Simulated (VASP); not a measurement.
Write the native input for VASP 6.6.1 that does the following.

```yaml
Task: electric field gradients
Functional: PBEsol
Potentials_or_basis: VASP PAW PBE potentials, release 64 (Zn)
Cutoff: 400 eV
k_mesh: 14 × 14 × 7
Occupations: fermi-dirac, width 0.05 eV
Spin: no spin polarisation
Dipole_correction: no
Further_INCAR_settings: ALGO = Normal; EDIFF = 1e-08; NBANDS = 19
```

The structure of Zn lies in POSCAR:

```
Zn
1.0
    2.6700000000      0.0000000000      0.0000000000
   -1.3350000000      2.3122878281      0.0000000000
    0.0000000000      0.0000000000      4.9660000000
Zn
2
Direct
    0.3333333333      0.6666666667      0.2500000000
    0.6666666667      0.3333333333      0.7500000000
```

The input as run:

INCAR

```
SYSTEM = Zn
ALGO = Normal
EDIFF = 1E-8
ENCUT = 400
GGA = PS
GGA_COMPAT = .FALSE.
ISIF = 2
ISMEAR = -1
LASPH = .TRUE.
LCHARG = .FALSE.
LEFG = .TRUE.
LREAL = .FALSE.
LWAVE = .FALSE.
NBANDS = 19
NELM = 120
PREC = Accurate
SIGMA = 0.05
```

KPOINTS

```
k-points
0
G
  14 14 7
  0 0 0
```

Potentials or basis: VASP PAW PBE potentials, release 64 (Zn).

Run with:

```bash
$ cat potpaw_PBE.64/Zn/POTCAR > POTCAR
$ mpirun -np 1 vasp_std > vasp.out
```

It gave:

The pressure is -6.1 GPa. The band gap on the k mesh is zero (bands 12 and 13 overlap by 4.46 eV). The largest electric field gradient by atom is Zn +38.0 V/Å².

Caveat: the cell stands under tension; without QUAD_EFG the Cq values of the log hold for a quadrupole moment of 1 mb, not for the nuclei; the PAW data sets were made with another functional, which shifts forces and pressure a little.

Run time: 25 s on 1 thread of Intel(R) Xeon(R) Processor (Emerald Rapids), with other jobs on the host, peak memory 0.15 GiB.
